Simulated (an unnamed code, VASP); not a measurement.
## CaTa2: VASP beside the unnamed code

INCAR

```
ALGO = Fast
EDIFF = 1E-6
ENCUT = 520
GGA = PE
ISIF = 2
ISMEAR = 0
LASPH = T
LCHARG = F
LREAL = F
LWAVE = F
NBANDS = 41
NELM = 80
PREC = Accurate
SIGMA = 0.1
```

The input KPOINTS:

```
k-points
0
Gamma
  6 6 2
```

Contents of POSCAR:

```
CaTa2
1.0
    3.2503928193      0.0000000000      0.0000000000
   -1.6251964097      2.8149227538      0.0000000000
    0.0000000000      0.0000000000     12.6426951804
Ca Ta
2 4
Direct
    0.3333333333      0.6666666667      0.2500000000
    0.6666666667      0.3333333333      0.7500000000
    0.3333333333      0.6666666667      0.6275000000
    0.6666666667      0.3333333333      0.1275000000
    0.3333333333      0.6666666667      0.8725000000
    0.6666666667      0.3333333333      0.3725000000
```

Input for the unnamed code:

```yaml
crystal:
  lattice:
    - [3.2503928193, 0.0, 0.0]
    - [-1.6251964097, 2.8149227538, 0.0]
    - [0.0, 0.0, 12.6426951804]
  atoms:
    - { symbol: Ca, position: [0.3333333333, 0.6666666667, 0.25] }
    - { symbol: Ca, position: [0.6666666667, 0.3333333333, 0.75] }
    - { symbol: Ta, position: [0.3333333333, 0.6666666667, 0.6275] }
    - { symbol: Ta, position: [0.6666666667, 0.3333333333, 0.1275] }
    - { symbol: Ta, position: [0.3333333333, 0.6666666667, 0.8725] }
    - { symbol: Ta, position: [0.6666666667, 0.3333333333, 0.3725] }
basis:
  ecutwfc: 420
kpoints:
  mp_grid: { grid: [6, 6, 2] }
hamiltonian:
  xc: pbe
scf:
  occupations: { method: gaussian, width: 0.1 }
  lower_state_search: "off"
output:
  forces: true
  stress: true
  eigenvalues: true
```

Alike in both runs: task single point; functional PBE; k mesh 6 × 6 × 2; occupations gaussian, width 0.1 eV; no spin polarisation.

|  | VASP | unnamed code |
| --- | --- | --- |
| version | VASP 6.6.1 | unnamed code |
| potentials or method | VASP PAW PBE potentials, release 64 (Ca_sv, Ta_pv) | scalar-relativistic, plane waves, PAW |
| plane-wave cutoff (eV) | 520 | 420 |
| valence electrons in the cell | 64 | 72 |

The unnamed code gave:

* gap on the k mesh at the Fermi level (eV): none
* pressure (GPa): 23.9
* traceless stress, the component that is largest in VASP (GPa): 4.13
* rms of the force components (eV/Å): 2.850

Question: Which values does VASP return?

Answer: gap on the k mesh at the Fermi level (eV): none; pressure (GPa): 24.9; traceless stress, the component that is largest in VASP (GPa): 4.31; rms of the force components (eV/Å): 2.910.

Atom by atom the forces differ by 0.060 eV/Å (rms over components). A gap of «none» marks a metal or a gap that the smearing closes. VASP's potentials hold 64 valence electrons a cell and the unnamed code's 72, so a difference there can come from the potentials and not from the codes.

The k mesh is coarse, so the values compare programs but aren't converged. Spin-orbit coupling is off throughout.

Cost of the runs:

- unnamed code: 2.2 s of wall time on 1 thread of an Intel Xeon 6975P-C (Granite Rapids), started by `dft run input.yaml --threads 1 --pin off --max-ram 2560MiB --backend cpu --events-out ev --progress --plain --runs-dir out`.

Each run was timed once on a shared host, so it is rough. A time includes anything else that the run computed. The unnamed code was a development build. These times show the scale of the cost.
